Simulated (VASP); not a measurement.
Wanted: the native input for a VASP 6.6.1 run.

- Task: single point
- Functional: BLYP
- Potentials or basis: VASP PAW PBE potentials, release 64 (Mg, Se)
- Cutoff: 600 eV
- k mesh: 8 × 8 × 8
- Occupations: gaussian, width 0.05 eV
- Spin: no spin polarisation
- Dipole correction: no
- Further INCAR settings: ALGO = Normal; EDIFF = 1e-06; NBANDS = 11

The structure of MgSe lies in POSCAR:

```
MgSe
1.0
    0.0000000000      2.7526596432      2.7526596432
    2.7526596432      0.0000000000      2.7526596432
    2.7526596432      2.7526596432      0.0000000000
Mg Se
1 1
Direct
    0.0000000000      0.0000000000      0.0000000000
    0.5000000000      0.5000000000      0.5000000000
```

The input as run:

INCAR

```
SYSTEM = MgSe
AGGAC = 1.0 ; AGGAX = 1.0
ALDAC = 0.0 ; ALDAX = 1.0
ALGO = Normal ; EDIFF = 1E-6
ENCUT = 600 ; GGA = B5
GGA_COMPAT = .False. ; ISIF = 2
ISMEAR = 0 ; LASPH = .True.
LCHARG = .False. ; LREAL = .False.
LWAVE = .False. ; NBANDS = 11
NELM = 120 ; PREC = Accurate
SIGMA = 0.05
```

KPOINTS

```
k-points
0
Gamma
  8 8 8
  0 0 0
```

Potentials or basis: VASP PAW PBE potentials, release 64 (Mg, Se).

Launch:

```bash
$ cat potpaw_PBE.64/Mg/POTCAR potpaw_PBE.64/Se/POTCAR > POTCAR
$ mpirun -np 1 vasp_std > vasp.out
```

Results of the run:

The pressure is 2.4 GPa. The band gap on the k mesh is 1.81 eV (least direct gap 2.57 eV).

Caveat: the PAW data sets were made with another functional, which shifts forces and pressure a little.

It took 42 s on 1 thread of Intel Xeon 8259CL, on a shared host, peak memory 0.18 GiB.
